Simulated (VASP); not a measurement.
**Zr3S2: single point with PBE**

Crystal: Zr3S2.

```
Zr S
1.0
     0.00000    4.22481    3.12284
     4.02955    0.00000    3.12284
     4.02955    4.22481    0.00000
Zr S
3 2
Cartesian
  4.0296 4.2248 6.1870
  2.0148 2.1124 0.4546
  6.0443 6.3372 3.5774
  1.5874 4.2248 5.1423
  6.4717 4.2248 5.1423
```

The cell was generated, and may not be a known phase.

```
Program                : VASP 6.6.1
Task                   : single point
Functional             : PBE
Potentials or basis    : VASP PAW PBE potentials, release 64 (Zr_sv, S)
Cutoff                 : 500 eV
k mesh                 : 4 × 4 × 4
Occupations            : gaussian, width 0.2 eV
Spin                   : no spin polarisation
Dipole correction      : no
Further INCAR settings : ALGO = Normal; EDIFF = 1e-06; NBANDS = 32
```

```json
{
  "Pressure": "0.6 GPa",
  "Largest force": "0.070 eV/Å",
  "Band gap on the k mesh": "zero (bands 24 and 25 overlap by 0.61 eV)"
}
```

Forces on the atoms (eV/Å):
```
Zr   0.000  0.000 -0.070
Zr   0.000  0.000 -0.008
Zr   0.000  0.000 -0.008
S   -0.028  0.000  0.043
S    0.028  0.000  0.043
```

Stress tensor (GPa, compression positive):
```
0.75 0.00 0.00
0.00 0.72 0.00
0.00 0.00 0.32
```

Levels at points of the mesh, in eV from the Fermi level:
```
           k point  band 22  band 23  band 24  band 25  band 26  band 27
(0.00, 0.00, 0.00)    -1.84    -1.76    -1.76    -0.31     1.21     1.29
(0.50, 0.00, 0.00)    -1.22    -0.49    -0.28     0.30     1.00     1.26
(0.50, 0.50, 0.00)    -1.09    -0.08     0.29     0.37     1.08     1.40
(0.50, 0.00, 0.50)    -0.84    -0.84     0.25     0.38     0.56     1.92
(0.00, 0.50, 0.50)    -0.69    -0.55    -0.24     0.11     0.84     1.01
```

It took 56 s on 1 thread of Intel Xeon 8481C, on a shared host, peak memory 0.27 GiB.

Caveat: the k points lie up to 0.37 Å⁻¹ apart, too coarse for converged energies and pressures of a metal.
